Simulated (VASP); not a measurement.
# Te (Pm-3m) in VASP: notebook

The runs below take Te through single point, with PBE.

Program: VASP 6.6.1. These are calculated values, not measurements. Logs are shortened: lines on timing, memory, paths and dates and some standing lists are left out, and cuts for length are marked.

### Step 1. The cell of the first run

The structure is cubic, space group Pm-3m (No. 221). The conventional cell has a = 2.798 Å, b = 2.798 Å, c = 2.798 Å, α = 90.00°, β = 90.00°, γ = 90.00°. Within 3.7 Å of Te (site symmetry m-3m) lie 6 Te at 2.80 Å.

This isn't the form of Te at room conditions, which is trigonal, of chains.

### Step 2. Single point, PBE

INCAR

```
SYSTEM = Te
  ALGO = Normal
  EDIFF = 1E-6
  ENCUT = 520
  GGA = PE
  ISIF = 2
  ISMEAR = -1
  LASPH = .True.
  LCHARG = .False.
  LREAL = .False.
  LWAVE = .False.
  NBANDS = 9
  NELM = 80
  PREC = Accurate
  SIGMA = 0.1
```

KPOINTS

```
k-points
0
Gamma
  14 14 14
  0 0 0
```

POSCAR

```
Te
1.0
    2.7981532877      0.0000000000      0.0000000000
    0.0000000000      2.7981532877      0.0000000000
    0.0000000000      0.0000000000      2.7981532877
Te
1
Direct
    0.0000000000      0.0000000000      0.0000000000
```

Potentials or basis: VASP PAW PBE potentials, release 64 (Te).

Launch:

```bash
$ cat potpaw_PBE.64/Te/POTCAR > POTCAR
$ mpirun -np 1 vasp_std > vasp.out
```

OUTCAR:

```text
SYSTEM = Te
   EDIFF = 1E-6
   ENCUT = 520
   GGA = PE
   ISIF = 2
   ISMEAR = -1
   LASPH = .True.
   LREAL = .False.
   NELM = 80
   PREC = Accurate

 ion  position               nearest neighbor table
   1  0.000  0.000  0.000-

  LATTYP: Found a simple cubic cell.
 ALAT       =     2.7981532877

  Lattice vectors:

 A1 = (   2.7981532877,   0.0000000000,   0.0000000000)
 A2 = (   0.0000000000,   2.7981532877,   0.0000000000)
 A3 = (   0.0000000000,   0.0000000000,   2.7981532877)

Analysis of symmetry for initial positions (statically):
=====================================================================
 Subroutine PRICEL returns:
 Original cell was already a primitive cell.

 Routine SETGRP: Setting up the symmetry group for a
 simple cubic supercell.

 Subroutine GETGRP returns: Found 48 space group operations
 (whereof 48 operations were pure point group operations)
 out of a pool of 48 trial point group operations.

The static configuration has the point symmetry O_h .

Analysis of symmetry for dynamics (positions and initial velocities):
=====================================================================
 Subroutine PRICEL returns:
 Original cell was already a primitive cell.

 Routine SETGRP: Setting up the symmetry group for a
 simple cubic supercell.

 Subroutine GETGRP returns: Found 48 space group operations
 (whereof 48 operations were pure point group operations)
 out of a pool of 48 trial point group operations.

The dynamic configuration has the point symmetry O_h .

 Subroutine INISYM returns: Found 48 space group operations
 (whereof 48 operations are pure point group operations),
 and found     1 'primitive' translations

----------------------------------------------------------------------------------------

                                     Primitive cell

  volume of cell :      21.9086

  direct lattice vectors                    reciprocal lattice vectors
     2.798153288  0.000000000  0.000000000     0.357378563  0.000000000  0.000000000
     0.000000000  2.798153288  0.000000000     0.000000000  0.357378563  0.000000000
     0.000000000  0.000000000  2.798153288     0.000000000  0.000000000  0.357378563

  length of vectors
     2.798153288  2.798153288  2.798153288     0.357378563  0.357378563  0.357378563

  position of ions in fractional coordinates (direct lattice)
     0.000000000  0.000000000  0.000000000

  ion indices of the primitive-cell ions
   primitive index   ion index
                 1           1

----------------------------------------------------------------------------------------

 KPOINTS: k-points

Automatic generation of k-mesh.
 Grid dimensions read from file:
 generate k-points for:   14   14   14

 Generating k-lattice:

  Cartesian coordinates                     Fractional coordinates (reciprocal lattice)
     0.025527040  0.000000000  0.000000000     0.071428571  0.000000000  0.000000000
     0.000000000  0.025527040  0.000000000     0.000000000  0.071428571  0.000000000
     0.000000000  0.000000000  0.025527040     0.000000000  0.000000000  0.071428571

  Length of vectors
     0.025527040  0.025527040  0.025527040

  Shift w.r.t. Gamma in fractional coordinates (k-lattice)
     0.000000000  0.000000000  0.000000000

 Subroutine IBZKPT returns following result:
 ===========================================

 Found    120 irreducible k-points:

 Following reciprocal coordinates:
            Coordinates               Weight
  0.000000  0.000000  0.000000      1.000000
  0.071429  0.000000  0.000000      6.000000
  0.142857  0.000000  0.000000      6.000000
  0.214286  0.000000  0.000000      6.000000
  0.285714  0.000000  0.000000      6.000000
  0.357143  0.000000  0.000000      6.000000
[... 16 lines left out ...]
  0.285714  0.214286  0.000000     24.000000
  0.357143  0.214286  0.000000     24.000000
 [... further k-points ...]
   k-points           NKPTS =    120   k-points in BZ     NKDIM =    120   number of bands    NBANDS=      9
   number of dos      NEDOS =    301   number of ions     NIONS =      1
   total plane-waves  NPLWV =  13824
   dimension x,y,z NGX =    24 NGY =   24 NGZ =   24
   dimension x,y,z NGXF=    48 NGYF=   48 NGZF=   48
   ions per type =               1
   NGX,Y,Z   is equivalent  to a cutoff of  14.26, 14.26, 14.26 a.u.
   NGXF,Y,Z  is equivalent  to a cutoff of  28.52, 28.52, 28.52 a.u.
 SYSTEM =  Te
   PREC   = accura    normal or accurate (medium, high low for compatibility)
   ISTART =      0    job   : 0-new  1-cont  2-samecut
   ICHARG =      2    charge: 1-file 2-atom 10-const
   ISPIN  =      1    spin polarized calculation?
   LNONCOLLINEAR =      F non collinear calculations
   LSORBIT =      F    spin-orbit coupling
   LASPH  =      T    aspherical Exc in radial PAW
   ENCUT  =  520.0 eV  38.22 Ry    6.18 a.u.   5.20  5.20  5.20*2*pi/ulx,y,z
   NELM   =     80;   NELMIN=  2; NELMDL= -5     # of ELM steps
   EDIFF  = 0.1E-05   stopping-criterion for ELM
   LREAL  =      F    real-space projection
   EDIFFG = 0.1E-04   stopping-criterion for IOM
   NSW    =      0    number of steps for IOM
   IBRION =     -1    ionic relax: 0-MD 1-quasi-New 2-CG
   NFREE  =      0    steps in history (QN), initial steepest desc. (CG)
   ISIF   =      2    stress and relaxation
   ISYM   =      2    0-nonsym 1-usesym 2-fastsym
   POTIM  = 0.5000    time-step for ionic-motion
   TEBEG  =    0.0;   TEEND  =   0.0 temperature during run
   PSTRESS=    0.0 pullay stress
   NELECT =       6.0000    total number of electrons
   NUPDOWN=      -1.0000    fix difference up-down
   EMIN   =  10.00;   EMAX   =-10.00  energy-range for DOS
   EFERMI =   0.00;   METHOD = LEGACY
   ISMEAR =    -1;   SIGMA  =   0.10  broadening in eV -4-tet -1-fermi 0-gaus
   EFERMI_NEDOS =   21; number of points for ismear=-14 and -15
   IALGO  =     38    algorithm
   IMIX   =      4    mixing-type and parameters
     AMIX     =   0.40;   BMIX     =  1.00
     AMIX_MAG =   1.60;   BMIX_MAG =  1.00
  volume/ion in A,a.u.               =      21.91       147.85
  Fermi-wavevector in a.u.,A,eV,Ry     =   1.063132  2.009028 15.377972  1.130249
  Thomas-Fermi vector in A             =   2.198606
   LORBIT       =      0    0 simple, 1 ext, 2 COOP (PROOUT), +10 PAW based schemes
   GGA     = PE    functional components
   LHFCALC =     F    Hartree Fock is set to
   AEXX    =    0.0000 exact exchange contribution
   IVDW    =     0    specifies the selected vdW correction
   LEPSILON=     F    determine dielectric tensor
   LRPA    =     F    only Hartree local field effects (RPA)
 non-spin polarized calculation
  energy-cutoff  :      520.00
  volume of cell :       21.91
 maximum number of plane-waves:       624
 NGX is ok and might be reduce to    24

 number of electron       6.0000000 magnetization

 Free energy of the ion-electron system (eV)
  ---------------------------------------------------
  ext. energy  EPLUGINS =         0.00000000
  ---------------------------------------------------
  free energy    TOTEN  =        -1.91888092 eV

  energy without entropy =       -1.90616087  energy(sigma->0) =       -1.91252089

 E-fermi :  12.9052     XC(G=0): -11.1129

 val. band max:       12.8982166030   @ k =   0.5000   0.4286   0.0714
 cond. band min:      13.0097230165   @ k =   0.3571   0.1429   0.1429
 fundamental gap:      0.1115064135
 Fermi energy:        12.9051821402

 k-point     1 :       0.0000    0.0000    0.0000
  band No.  band energies     occupation
      1      -4.7990      2.00000
      2      14.3289      0.00000
      3      14.3289      0.00000
      4      14.3289      0.00000
      5      18.2942      0.00000
      6      18.2942      0.00000
      7      21.0725      0.00000
      8      32.1135      0.00000
      9      32.1135      0.00000

 k-point     2 :       0.0714    0.0000    0.0000
  band No.  band energies     occupation
      1      -4.7042      2.00000
      2      13.1165      0.21566
      3      14.4258      0.00000
      4      14.4258      0.00000
      5      18.3639      0.00000
      6      19.1565      0.00000
      7      21.6102      0.00000
      8      31.1693      0.00000
      9      31.1816      0.00000

 k-point     3 :       0.1429    0.0000    0.0000
  band No.  band energies     occupation
      1      -4.4213      2.00000
      2      10.9748      2.00000
      3      14.7100      0.00000
      4      14.7100      0.00000
      5      18.5725      0.00000
      6      20.0012      0.00000
      7      23.4618      0.00000
      8      29.5300      0.00000
      9      29.6300      0.00000

 k-point     4 :       0.2143    0.0000    0.0000
  band No.  band energies     occupation
      1      -3.9572      2.00000
      2       8.7856      2.00000
      3      15.1597      0.00000
      4      15.1597      0.00000
      5      18.9180      0.00000
      6      20.5285      0.00000
      7      25.9966      0.00000
      8      27.8200      0.00000
      9      28.0441      0.00000
[... 205 lines left out ...]
 k-point    22 :       0.2143    0.2143    0.0000
  band No.  band energies     occupation
      1      -3.1142      2.00000
      2       9.2212      2.00000
      3       9.9934      2.00000
      4      16.0036      0.00000
      5      20.2232      0.00000
      6      21.9518      0.00000
      7      25.5459      0.00000
      8      27.4407      0.00000
      9      28.4754      0.00000

 k-point    23 :       0.2857    0.2143    0.0000
  band No.  band energies     occupation
      1      -2.4851      2.00000
      2       7.4993      2.00000
      3      10.2520      2.00000
      4      16.5861      0.00000
      5      19.8446      0.00000
      6      21.1478      0.00000
      7      26.3134      0.00000
      8      27.1857      0.00000
      9      28.0941      0.00000

 k-point    24 :       0.3571    0.2143    0.0000
  band No.  band energies     occupation
      1      -1.7391      2.00000
      2       5.7414      2.00000
      3      10.8761      2.00000
      4      17.2138      0.00000
      5      18.5118      0.00000
      6      21.6523      0.00000
      7      25.6389      0.00000
      8      25.9003      0.00000
      9      28.3901      0.00000

 [... further k-points ...]
[... 5 lines left out ...]
  --------------------------------------------------------------------------------------
  -------------------------------------------------------------------------------------
  Total        6.8745601      6.8745601      6.8745601      0.0000000      0.0000000     -0.0000000
  in kB      502.7371648    502.7371648    502.7371648      0.0000000      0.0000000     -0.0000000
  external PRESSURE =     502.7371648 kB  Pullay stress =       0.0000000 kB

 VOLUME and BASIS-vectors are now :
 -----------------------------------------------------------------------------
  energy-cutoff  :      520.00
  volume of cell :       21.91
      direct lattice vectors                 reciprocal lattice vectors
     2.798153288  0.000000000  0.000000000     0.357378563  0.000000000  0.000000000
     0.000000000  2.798153288  0.000000000     0.000000000  0.357378563  0.000000000
     0.000000000  0.000000000  2.798153288     0.000000000  0.000000000  0.357378563

 POSITION                                       TOTAL-FORCE (eV/Angst)
 -----------------------------------------------------------------------------------
      0.00000      0.00000      0.00000         0.000000      0.000000      0.000000
 -----------------------------------------------------------------------------------
    total drift:                               -0.000000      0.000000      0.000000

  FREE ENERGIE OF THE ION-ELECTRON SYSTEM (eV)
  ---------------------------------------------------
  free  energy   TOTEN  =        -1.9188809157 eV

  energy  without entropy=       -1.9061608711  energy(sigma->0) =       -1.91252089
```

It took 14 s on 1 thread of Intel Xeon 6975P-C (Granite Rapids), shared host; peak memory 0.15 GiB.

Results:

| Property | Result |
| --- | --- |
| Free energy | -1.9189 eV |
| Pressure | 50.3 GPa |
| Band gap on the k mesh | zero (bands 3 and 4 overlap by 8.94 eV) |

Caveat: the cell stands under pressure; spin-orbit coupling is left out, which moves the levels of the heavy elements.

### Step 3. Single point, PBE

INCAR

```
ALGO     = Normal         # electronic algorithm
EDIFF    = 1E-7           # SCF threshold, eV
ENCUT    = 520            # plane-wave cutoff, eV
GGA      = PE             # functional
ISIF     = 2              # what is computed and relaxed
ISMEAR   = -1             # smearing method
LASPH    = True           # aspherical terms in the spheres
LCHARG   = True           # write CHGCAR
LELF     = True           # ELF
LREAL    = False          # projectors in reciprocal space
LVHAR    = True         
LWAVE    = False          # write WAVECAR
NBANDS   = 9              # bands
NELM     = 80             # most SCF steps
PREC     = Accurate       # precision mode
SIGMA    = 0.1            # smearing width, eV
```

KPOINTS

```
k-points
0
Gamma
  14 14 14
```

POSCAR is that of step 2.

Potentials or basis: VASP PAW PBE potentials, release 64 (Te).

Launch:

```bash
$ cat potpaw_PBE.64/Te/POTCAR > POTCAR
$ mpirun -np 1 vasp_std > vasp.out
```

Wall time 16 s (1 thread of Intel Xeon 6975P-C (Granite Rapids), shared host); peak memory 0.15 GiB.

The run converged. Its results:

* Free energy: -1.9189 eV
* Pressure: 50.3 GPa
* Band gap on the k mesh: zero (bands 3 and 4 overlap by 8.94 eV)

Levels at points of the mesh, in eV from the Fermi level:
```csv
k point,band 1,band 2,band 3,band 4,band 5,band 6,band 7
"(0.00, 0.00, 0.00)",-17.70,1.42,1.42,1.42,5.39,5.39,8.17
"(0.50, 0.00, 0.00)",-14.43,-9.84,4.16,4.16,8.04,9.78,10.34
"(0.50, 0.50, 0.00)",-10.86,-7.25,-7.25,-0.47,7.11,12.60,12.60
"(0.50, 0.50, 0.50)",-6.65,-4.78,-4.78,-4.78,2.79,2.79,2.79
```

Caveat: the cell stands under pressure; spin-orbit coupling is left out, which moves the levels of the heavy elements.

The gap in the log of VASP goes by the Fermi energy; the results here count the filled bands.